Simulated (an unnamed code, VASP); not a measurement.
**Two plane-wave programs on AsP2**

INCAR

```
SYSTEM = AsP2
PREC = Accurate
ENCUT = 500
EDIFF = 1E-7
ISMEAR = 0
SIGMA = 0.1
LREAL = .False.
LASPH = .True.
NELM = 120
ALGO = Normal
ISIF = 3
LWAVE = .False.
LCHARG = .False.
GGA = PE
IBRION = 2
NSW = 100
EDIFFG = -0.01
GGA_COMPAT = .False.
NELMIN = 4
```

Contents of KPOINTS:

```
Automatic mesh
0
Gamma
  10 10 10
  0 0 0
```

File POSCAR:

```
AsP2
1.0
    0.0000000000      3.6608574341      3.6608574341
    3.6608574341      0.0000000000      3.6608574341
    3.6608574341      3.6608574341      0.0000000000
P As
4 2
Direct
    0.1250000000      0.1250000000      0.1250000000
    0.6250000000      0.1250000000      0.1250000000
    0.1250000000      0.1250000000      0.6250000000
    0.1250000000      0.6250000000      0.1250000000
    0.5000000000      0.5000000000      0.5000000000
    0.7500000000      0.7500000000      0.7500000000
```

Input for the unnamed code:

```yaml
crystal:
  lattice:
    - [0.0, 3.6608574341, 3.6608574341]
    - [3.6608574341, 0.0, 3.6608574341]
    - [3.6608574341, 3.6608574341, 0.0]
  atoms:
    - { symbol: P, position: [0.125, 0.125, 0.125] }
    - { symbol: P, position: [0.625, 0.125, 0.125] }
    - { symbol: P, position: [0.125, 0.125, 0.625] }
    - { symbol: P, position: [0.125, 0.625, 0.125] }
    - { symbol: As, position: [0.5, 0.5, 0.5] }
    - { symbol: As, position: [0.75, 0.75, 0.75] }
basis:
  ecutwfc: 420
kpoints:
  mp_grid: { grid: [10, 10, 10] }
hamiltonian:
  xc: pbe
scf:
  occupations: { method: gaussian, width: 0.1 }
output:
  forces: true
  stress: true
  eigenvalues: true
relax:
  adjacent_minimum: "off"
  f_tol: 0.01
  max_steps: 80
  cell: { stress_tol: 0.05 }
```

Alike in both runs: task relaxation of cell and atoms; functional PBE; k mesh 10 × 10 × 10; occupations gaussian, width 0.1 eV; no spin polarisation.

```csv
,VASP,unnamed code
version,VASP 6.6.1,unnamed code
potentials or method,"VASP PAW PBE potentials, release 64 (P, As)","scalar-relativistic, plane waves, PAW"
plane-wave cutoff (eV),500,420
valence electrons in the cell,30,50
```

VASP gave:

- gap on the k mesh at the Fermi level, each at its own relaxed structure (eV): none
- relaxed volume (Å³/atom): 16.20
- relaxed length of the cell vector where the two differ most in proportion (Å): 5.161

What did the unnamed code give for the same quantities?

gap on the k mesh at the Fermi level, each at its own relaxed structure (eV): none; relaxed volume (Å³/atom): 16.23; relaxed length of the cell vector where the two differ most in proportion (Å): 5.164.

A gap of «none» marks a metal or a gap that the smearing closes. VASP's potentials hold 30 valence electrons a cell and the unnamed code's 50, so a difference there can come from the potentials and not from the codes.

How long it took:

|  | unnamed code | VASP |
| --- | --- | --- |
| wall time | 13 s | not given |
| run on | 1 thread | 1 core |
| processor | Intel Xeon 6975P-C (Granite Rapids) | Intel Xeon 6975P-C (Granite Rapids) |
| launch command | `dft run input.yaml --threads 1 --pin off --max-ram 2560MiB --backend cpu --events-out ev --progress --plain --runs-dir out` | `mpirun -np 1 vasp_std > vasp.out` |

Each time is that of a single run on a shared host, so it is rough. The unnamed code's time covers its whole relaxation, of 3 steps. The unnamed code was a development build. These times show the scale of the cost.
